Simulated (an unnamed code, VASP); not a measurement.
## Hf2SiO4 in VASP and in the unnamed code

INCAR

```
SYSTEM = Hf2SiO4
PREC = Accurate
ENCUT = 600
EDIFF = 1E-6
ISMEAR = 0
SIGMA = 0.1
LREAL = .False.
LASPH = .True.
NELM = 60
ALGO = Normal
ISIF = 3
LWAVE = .False.
LCHARG = .False.
GGA = PE
IBRION = 2
NSW = 100
EDIFFG = -0.01
```

KPOINTS

```
regular mesh
0
Gamma
  12 12 2
  0 0 0
```

Contents of POSCAR:

```
Hf2SiO4
1.0
    3.2077985650      0.0000000000      0.0000000000
   -1.6038992825      2.7780350475      0.0000000000
    0.0000000000      0.0000000000     16.2659674841
Hf Si O
2 1 4
Direct
    0.0000000000      0.0000000000      0.6718356403
    0.0000000000      0.0000000000      0.3281643597
    0.0000000000      0.0000000000      0.0000000000
    0.3333333333      0.6666666667      0.6109364993
    0.6666666667      0.3333333333      0.3890635007
    0.6666666667      0.3333333333      0.7327353392
    0.3333333333      0.6666666667      0.2672646608
```

Input for the unnamed code:

```yaml
crystal:
  lattice:
    - [3.207798565, 0.0, 0.0]
    - [-1.6038992825, 2.7780350475, 0.0]
    - [0.0, 0.0, 16.2659674841]
  atoms:
    - { symbol: Hf, position: [0.0, 0.0, 0.6718356403] }
    - { symbol: Hf, position: [0.0, 0.0, 0.3281643597] }
    - { symbol: Si, position: [0.0, 0.0, 0.0] }
    - { symbol: O, position: [0.3333333333, 0.6666666667, 0.6109364993] }
    - { symbol: O, position: [0.6666666667, 0.3333333333, 0.3890635007] }
    - { symbol: O, position: [0.6666666667, 0.3333333333, 0.7327353392] }
    - { symbol: O, position: [0.3333333333, 0.6666666667, 0.2672646608] }
basis:
  ecutwfc: 420
kpoints:
  mp_grid: { grid: [12, 12, 2] }
hamiltonian:
  xc: pbe
scf:
  occupations: { method: gaussian, width: 0.1 }
output:
  forces: true
  stress: true
  eigenvalues: true
relax:
  adjacent_minimum: "off"
  f_tol: 0.01
  max_steps: 80
  cell: { stress_tol: 0.05 }
```

Alike in both runs: task relaxation of cell and atoms; functional PBE; k mesh 12 × 12 × 2; occupations gaussian, width 0.1 eV; no spin polarisation.

|  | VASP | unnamed code |
| --- | --- | --- |
| version | VASP 6.6.1 | unnamed code |
| potentials or method | VASP PAW PBE potentials, release 64 (Hf_pv, Si, O) | scalar-relativistic, plane waves, PAW |
| plane-wave cutoff (eV) | 600 | 420 |
| valence electrons in the cell | 48 | 80 |

```csv
,VASP,unnamed code,unnamed code less VASP
"gap on the k mesh at the Fermi level, each at its own relaxed structure (eV)",none,none,-
relaxed volume (Å³/atom),19.49,20.91,+1.415
relaxed length of the cell vector where the two differ most in proportion (Å),15.439,16.429,+0.9902
```

A gap of «none» marks a metal or a gap that the smearing closes. One of these differences is far larger than is usual between the two programs; its cause wasn't traced. VASP's potentials hold 48 valence electrons a cell and the unnamed code's 80, so a difference there can come from the potentials and not from the codes.

Neither program's run includes spin-orbit coupling.

Time and hardware:

- unnamed code: 175 s of wall time on 1 thread of an Intel Xeon at 2.5 GHz (Skylake/Cascade Lake), started by `dft run input.yaml --threads 1 --pin off --max-ram 2560MiB --backend cpu --events-out ev --progress --plain --runs-dir out`.

Each run was timed once on a shared host, so it is rough. The unnamed code's time covers its whole relaxation, of 6 steps. The unnamed code was a development build.
